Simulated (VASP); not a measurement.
The system is Si3S2.

```
Si S
1.0
     4.53292    0.00000    0.00000
     0.00000    4.53292    0.00000
     0.00000    0.00000    4.53292
Si S
3 2
Direct
  0.50000 0.00000 0.00000
  0.00000 0.50000 0.00000
  0.00000 0.00000 0.50000
  0.50000 0.50000 0.50000
  0.00000 0.00000 0.00000
```

The cell was generated, and may not be a known phase.

```yaml
Program: VASP 6.6.1
Task: relaxation of cell and atoms
Functional: PBE
Potentials_or_basis: VASP PAW PBE potentials, release 64 (Si, S)
Cutoff: 600 eV
k_mesh: 8 × 8 × 8
Occupations: gaussian, width 0.1 eV
Spin: no spin polarisation
```

At the start: pressure 4.4 GPa; volume 18.63 Å³/atom.

Where does the relaxation end?

Over 6 steps the energy falls by 27.1 meV/atom and the volume is 21.20 Å³/atom (+13.8 %); space group Pm-3m (No. 221, to 0.1 Å) before and after.

The path:
```
step  energy change (eV)  largest force (eV/Å)  pressure (GPa)  volume (Å³)
   1              0.0000                0.0000            4.38        93.14
   2             -0.1141                0.0000            1.23       100.17
   3             -0.1309                0.0000            0.53       103.32
   4             -0.1225                0.0000           -1.15       109.83
   5             -0.1352                0.0000            0.16       105.27
   6             -0.1356                0.0000           -0.01       106.02
```

Final structure:
```
Si S
1.0
     4.73297    0.00000    0.00000
     0.00000    4.73297    0.00000
     0.00000    0.00000    4.73297
Si S
3 2
Direct
  0.50000 0.00000 0.00000
  0.00000 0.50000 0.00000
  0.00000 0.00000 0.50000
  0.50000 0.50000 0.50000
  0.00000 0.00000 0.00000
```

Time and hardware: the PBE cell relaxation behind this (5 atoms in its input) took 1.8 min on one MPI rank of Intel Xeon Platinum 8488C (Sapphire Rapids). Launch command: `mpirun -np 1 vasp_std > vasp.out`. The host was shared with other jobs, which can slow a run.
